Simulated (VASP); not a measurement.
# Zn (Immm) in VASP: a series of runs, part 2 of 3

VASP 6.6.1.

## (3) Single point, PBEsol (normal strain along x -0.0300, normal strain along z +0.0100)

INCAR reads:

```
ALGO = Fast ; EDIFF = 1E-7
ENCUT = 520 ; GGA = PS
ISIF = 2 ; ISMEAR = 0
LASPH = T ; LCHARG = F
LREAL = F ; LWAVE = F
NBANDS = 12 ; NELM = 60
PREC = Accurate ; SIGMA = 0.15
```

KPOINTS reads:

```
k-points
0
Gamma
  20 20 20
```

POSCAR reads:

```
Zn
1.0
   -1.4841722663      1.5300745013      1.5453752463
    1.4841722663     -1.5300745013      1.5453752463
    1.4841722663      1.5300745013     -1.5453752463
Zn
1
Direct
    0.0000000000      0.0000000000      0.0000000000
```

Potentials or basis: VASP PAW PBE potentials, release 64 (Zn).

Started as:

```bash
$ cat potpaw_PBE.64/Zn/POTCAR > POTCAR
$ mpirun -np 1 vasp_std > vasp.out
```

Wall time 2.3 min (1 thread of Intel Xeon Platinum 8259CL at 2.50GHz (Skylake/Cascade Lake), shared host); peak memory 0.29 GiB.

Results (log left out):

- Free energy: -1.4953 eV
- Pressure: 2.1 GPa
- Band gap on the k mesh: zero (bands 6 and 7 overlap by 4.86 eV)

Stress tensor (GPa, compression positive):
```
0.97 0.00 0.00
0.00 2.42 0.00
0.00 0.00 2.85
```

Levels at points of the mesh, in eV from the Fermi level:
```csv
k point,band 2,band 3,band 4,band 5,band 6,band 7,band 8,band 9,band 10,band 11
"(0.00, 0.00, 0.00)",-8.14,-8.08,-8.06,-7.54,-7.47,20.03,20.07,20.88,21.40,21.70
"(0.50, 0.00, 0.00)",-8.39,-7.59,-7.48,-7.11,-3.29,-1.15,12.57,13.88,16.57,18.38
"(0.00, 0.50, 0.00)",-8.47,-7.54,-7.43,-7.10,-3.10,-0.82,11.83,13.06,15.84,17.68
"(0.50, 0.50, 0.00)",-8.50,-7.51,-7.42,-7.10,-3.04,-0.71,11.60,12.80,15.62,17.46
"(0.50, 0.50, 0.50)",-8.77,-7.21,-7.20,-7.19,3.71,4.03,5.04,8.05,8.60,9.58
```

Caveat: the cell differs from its parent crystal (normal strain along x -0.0300, normal strain along z +0.0100); the PAW data sets were made with another functional, which shifts forces and pressure a little.

## (4) Single point, PBEsol (normal strain along x -0.0200, normal strain along z +0.0100)

INCAR reads:

```
SYSTEM = Zn
  PREC = Accurate
  ENCUT = 520
  EDIFF = 1E-6
  ISMEAR = 0
  SIGMA = 0.15
  LREAL = .False.
  LASPH = .True.
  NELM = 80
  ALGO = Fast
  ISIF = 2
  LWAVE = .False.
  LCHARG = .False.
  GGA = PS
  NBANDS = 12
```

KPOINTS reads:

```
regular mesh
0
Gamma
  20 20 20
  0 0 0
```

POSCAR reads:

```
Zn
1.0
   -1.4994730113      1.5300745013      1.5453752463
    1.4994730113     -1.5300745013      1.5453752463
    1.4994730113      1.5300745013     -1.5453752463
Zn
1
Direct
    0.0000000000      0.0000000000      0.0000000000
```

Potentials or basis: VASP PAW PBE potentials, release 64 (Zn).

Started as:

```bash
$ cat potpaw_PBE.64/Zn/POTCAR > POTCAR
$ mpirun -np 1 vasp_std > vasp.out
```

OUTCAR:

```text
SYSTEM = Zn
   PREC = Accurate
   ENCUT = 520
   EDIFF = 1E-6
   ISMEAR = 0
   LREAL = .False.
   LASPH = .True.
   NELM = 80
   ISIF = 2
   GGA = PS

 ion  position               nearest neighbor table
   1  0.000  0.000  0.000-

  LATTYP: Found a body centered orthorhombic cell.
 ALAT       =     2.9989460226
 B/A-ratio  =     1.0204081632
 C/A-ratio  =     1.0306122449

  Lattice vectors:

 A1 = (  -1.4994730113,   1.5300745013,   1.5453752463)
 A2 = (   1.4994730113,  -1.5300745013,   1.5453752463)
 A3 = (   1.4994730113,   1.5300745013,  -1.5453752463)

Analysis of symmetry for initial positions (statically):
=====================================================================
 Subroutine PRICEL returns:
 Original cell was already a primitive cell.

 Routine SETGRP: Setting up the symmetry group for a
 body centered orthorhombic supercell.

 Subroutine GETGRP returns: Found  8 space group operations
 (whereof  8 operations were pure point group operations)
 out of a pool of  8 trial point group operations.

The static configuration has the point symmetry D_2h.

Analysis of symmetry for dynamics (positions and initial velocities):
=====================================================================
 Subroutine PRICEL returns:
 Original cell was already a primitive cell.

 Routine SETGRP: Setting up the symmetry group for a
 body centered orthorhombic supercell.

 Subroutine GETGRP returns: Found  8 space group operations
 (whereof  8 operations were pure point group operations)
 out of a pool of  8 trial point group operations.

The dynamic configuration has the point symmetry D_2h.

 Subroutine INISYM returns: Found  8 space group operations
 (whereof  8 operations are pure point group operations),
 and found     1 'primitive' translations

----------------------------------------------------------------------------------------

                                     Primitive cell

  volume of cell :      14.1823

  direct lattice vectors                    reciprocal lattice vectors
    -1.499473011  1.530074501  1.545375246     0.000000000  0.326781473  0.323546013
     1.499473011 -1.530074501  1.545375246     0.333450483  0.000000000  0.323546013
     1.499473011  1.530074501 -1.545375246     0.333450483  0.326781473  0.000000000

  length of vectors
     2.641539692  2.641539692  2.641539692     0.459856667  0.464619465  0.466878310

  position of ions in fractional coordinates (direct lattice)
     0.000000000  0.000000000  0.000000000

  ion indices of the primitive-cell ions
   primitive index   ion index
                 1           1

----------------------------------------------------------------------------------------

 KPOINTS: regular mesh

Automatic generation of k-mesh.
 Grid dimensions read from file:
 generate k-points for:   20   20   20

 Generating k-lattice:

  Cartesian coordinates                     Fractional coordinates (reciprocal lattice)
     0.000000000  0.016339074  0.016177301     0.050000000  0.000000000 -0.000000000
     0.016672524  0.000000000  0.016177301     0.000000000  0.050000000  0.000000000
     0.016672524  0.016339074  0.000000000    -0.000000000  0.000000000  0.050000000

  Length of vectors
     0.022992833  0.023230973  0.023343915

  Shift w.r.t. Gamma in fractional coordinates (k-lattice)
     0.000000000  0.000000000  0.000000000

 Subroutine IBZKPT returns following result:
 ===========================================

 Found   1166 irreducible k-points:

 Following reciprocal coordinates:
            Coordinates               Weight
  0.000000  0.000000  0.000000      1.000000
  0.050000  0.000000  0.000000      4.000000
  0.100000 -0.000000  0.000000      4.000000
  0.150000 -0.000000  0.000000      4.000000
  0.200000 -0.000000  0.000000      4.000000
  0.250000 -0.000000  0.000000      4.000000
[... 16 lines left out ...]
 -0.450000  0.050000  0.000000      8.000000
 -0.400000  0.050000  0.000000      8.000000
 [... further k-points ...]
   k-points           NKPTS =   1166   k-points in BZ     NKDIM =   1166   number of bands    NBANDS=     12
   number of dos      NEDOS =    301   number of ions     NIONS =      1
   total plane-waves  NPLWV =   8000
   dimension x,y,z NGX =    20 NGY =   20 NGZ =   20
   dimension x,y,z NGXF=    40 NGYF=   40 NGZF=   40
   ions per type =               1
   NGX,Y,Z   is equivalent  to a cutoff of  12.59, 12.59, 12.59 a.u.
   NGXF,Y,Z  is equivalent  to a cutoff of  25.17, 25.17, 25.17 a.u.
 SYSTEM =  Zn
   PREC   = accura    normal or accurate (medium, high low for compatibility)
   ISTART =      0    job   : 0-new  1-cont  2-samecut
   ICHARG =      2    charge: 1-file 2-atom 10-const
   ISPIN  =      1    spin polarized calculation?
   LNONCOLLINEAR =      F non collinear calculations
   LSORBIT =      F    spin-orbit coupling
   LASPH  =      T    aspherical Exc in radial PAW
   ENCUT  =  520.0 eV  38.22 Ry    6.18 a.u.   4.91  4.91  4.91*2*pi/ulx,y,z
   NELM   =     80;   NELMIN=  2; NELMDL= -5     # of ELM steps
   EDIFF  = 0.1E-05   stopping-criterion for ELM
   LREAL  =      F    real-space projection
   EDIFFG = 0.1E-04   stopping-criterion for IOM
   NSW    =      0    number of steps for IOM
   IBRION =     -1    ionic relax: 0-MD 1-quasi-New 2-CG
   NFREE  =      0    steps in history (QN), initial steepest desc. (CG)
   ISIF   =      2    stress and relaxation
   ISYM   =      2    0-nonsym 1-usesym 2-fastsym
   POTIM  = 0.5000    time-step for ionic-motion
   TEBEG  =    0.0;   TEEND  =   0.0 temperature during run
   PSTRESS=    0.0 pullay stress
   NELECT =      12.0000    total number of electrons
   NUPDOWN=      -1.0000    fix difference up-down
   EMIN   =  10.00;   EMAX   =-10.00  energy-range for DOS
   EFERMI =   0.00;   METHOD = LEGACY
   ISMEAR =     0;   SIGMA  =   0.15  broadening in eV -4-tet -1-fermi 0-gaus
   EFERMI_NEDOS =   21; number of points for ismear=-14 and -15
   IALGO  =     68    algorithm
   IMIX   =      4    mixing-type and parameters
     AMIX     =   0.40;   BMIX     =  1.00
     AMIX_MAG =   1.60;   BMIX_MAG =  1.00
  volume/ion in A,a.u.               =      14.18        95.71
  Fermi-wavevector in a.u.,A,eV,Ry     =   1.548413  2.926077 32.621102  2.397583
  Thomas-Fermi vector in A             =   2.653367
   LORBIT       =      0    0 simple, 1 ext, 2 COOP (PROOUT), +10 PAW based schemes
   GGA     = PS    functional components
   LHFCALC =     F    Hartree Fock is set to
   AEXX    =    0.0000 exact exchange contribution
   IVDW    =     0    specifies the selected vdW correction
   LEPSILON=     F    determine dielectric tensor
   LRPA    =     F    only Hartree local field effects (RPA)
 non-spin polarized calculation
 RMM-DIIS sequential band-by-band and
 Gauss-broadening in eV      SIGMA  =   0.15
  energy-cutoff  :      520.00
  volume of cell :       14.18
 maximum number of plane-waves:       398
   NGX =  9   NGY =  9   NGZ =  9

 number of electron      11.9999986 magnetization

 Free energy of the ion-electron system (eV)
  ---------------------------------------------------
  ext. energy  EPLUGINS =         0.00000000
  ---------------------------------------------------
  free energy    TOTEN  =        -1.49593867 eV

  energy without entropy =       -1.49286951  energy(sigma->0) =       -1.49440409

 E-fermi :   3.6290     XC(G=0): -12.0863

 val. band max:        3.6273763565   @ k =  -0.4500  -0.3500   0.3500
 cond. band min:       3.6315575468   @ k =   0.5000  -0.4500   0.1000
 fundamental gap:      0.0041811902
 Fermi energy:         3.6290350548

 k-point     1 :       0.0000    0.0000    0.0000
  band No.  band energies     occupation
      1      -7.5136      2.00000
      2      -4.4627      2.00000
      3      -4.4184      2.00000
      4      -4.3983      2.00000
      5      -3.8718      2.00000
      6      -3.8202      2.00000
      7      23.6471      0.00000
      8      23.7088      0.00000
      9      24.2015      0.00000
     10      24.8792      0.00000
     11      25.1605      0.00000
     12      25.3990      0.00000
[... 331 lines left out ...]
 k-point    24 :      -0.4000    0.0500    0.0000
  band No.  band energies     occupation
      1      -5.1812      2.00000
      2      -4.6879      2.00000
      3      -3.9415      2.00000
      4      -3.8360      2.00000
      5      -3.6583      2.00000
      6      -2.1634      2.00000
      7       6.3185      0.00000
      8      15.8892      0.00000
      9      17.2557      0.00000
     10      21.0521      0.00000
     11      22.6277      0.00000
     12      28.3144      0.00000

 [... further k-points ...]

------------------------ aborting loop because EDIFF is reached ----------------------------------------

  FORCE on cell =-STRESS in cart. coord.  units (eV):
  Direction    XX          YY          ZZ          XY          YZ          ZX
  --------------------------------------------------------------------------------------
  -------------------------------------------------------------------------------------
  Total        0.0405129      0.1075424      0.1542992      0.0000000      0.0000000      0.0000000
  in kB        4.5767712     12.1491305     17.4312728      0.0000000      0.0000000      0.0000000
  external PRESSURE =      11.3857248 kB  Pullay stress =       0.0000000 kB

 VOLUME and BASIS-vectors are now :
 -----------------------------------------------------------------------------
  energy-cutoff  :      520.00
  volume of cell :       14.18
      direct lattice vectors                 reciprocal lattice vectors
    -1.499473011  1.530074501  1.545375246     0.000000000  0.326781473  0.323546013
     1.499473011 -1.530074501  1.545375246     0.333450483  0.000000000  0.323546013
     1.499473011  1.530074501 -1.545375246     0.333450483  0.326781473  0.000000000

 POSITION                                       TOTAL-FORCE (eV/Angst)
 -----------------------------------------------------------------------------------
      0.00000      0.00000      0.00000         0.000000     -0.000000      0.000000
 -----------------------------------------------------------------------------------
    total drift:                                0.000000     -0.000000      0.000000

  FREE ENERGIE OF THE ION-ELECTRON SYSTEM (eV)
  ---------------------------------------------------
  free  energy   TOTEN  =        -1.4959386710 eV

  energy  without entropy=       -1.4928695118  energy(sigma->0) =       -1.49440409
```

OSZICAR:

```text
N       E                     dE             d eps       ncg     rms          rms(c)
DAV:   1     0.416497477377E+02    0.41650E+02   -0.65656E+03 29100   0.161E+03
DAV:   2    -0.453027168010E+00   -0.42103E+02   -0.39525E+02 29112   0.214E+02
DAV:   3    -0.165075549272E+01   -0.11977E+01   -0.11958E+01 32120   0.361E+01
DAV:   4    -0.165319645341E+01   -0.24410E-02   -0.24409E-02 30764   0.157E+00
DAV:   5    -0.165319805250E+01   -0.15991E-05   -0.15992E-05 31512   0.393E-02    0.343E+00
RMM:   6    -0.150751737367E+01    0.14568E+00   -0.34293E-01 34428   0.789E+00    0.254E+00
RMM:   7    -0.150015463243E+01    0.73627E-02   -0.11071E-02 35632   0.160E+00    0.125E+00
RMM:   8    -0.149600357543E+01    0.41511E-02   -0.18290E-03 34068   0.378E-01    0.745E-02
RMM:   9    -0.149594902036E+01    0.54555E-04   -0.50903E-04 36509   0.350E-01    0.649E-02
RMM:  10    -0.149593858756E+01    0.10433E-04   -0.29625E-05 35984   0.623E-02    0.546E-03
RMM:  11    -0.149593867105E+01   -0.83491E-07   -0.25218E-06 27607   0.167E-02
   1 F= -.14959387E+01 E0= -.14944041E+01  d E =-.306916E-02
```

Run time: 2 min. Hardware: 1 thread of Intel Xeon Platinum 8259CL at 2.50GHz (Skylake/Cascade Lake), shared host; peak memory 0.29 GiB.

Results:

* Free energy: -1.4959 eV
* Pressure: 1.1 GPa
* Band gap on the k mesh: zero (bands 6 and 7 overlap by 4.90 eV)

Caveat: the cell differs from its parent crystal (normal strain along x -0.0200, normal strain along z +0.0100); the PAW data sets were made with another functional, which shifts forces and pressure a little.

(Continued in part 3 of 3.)
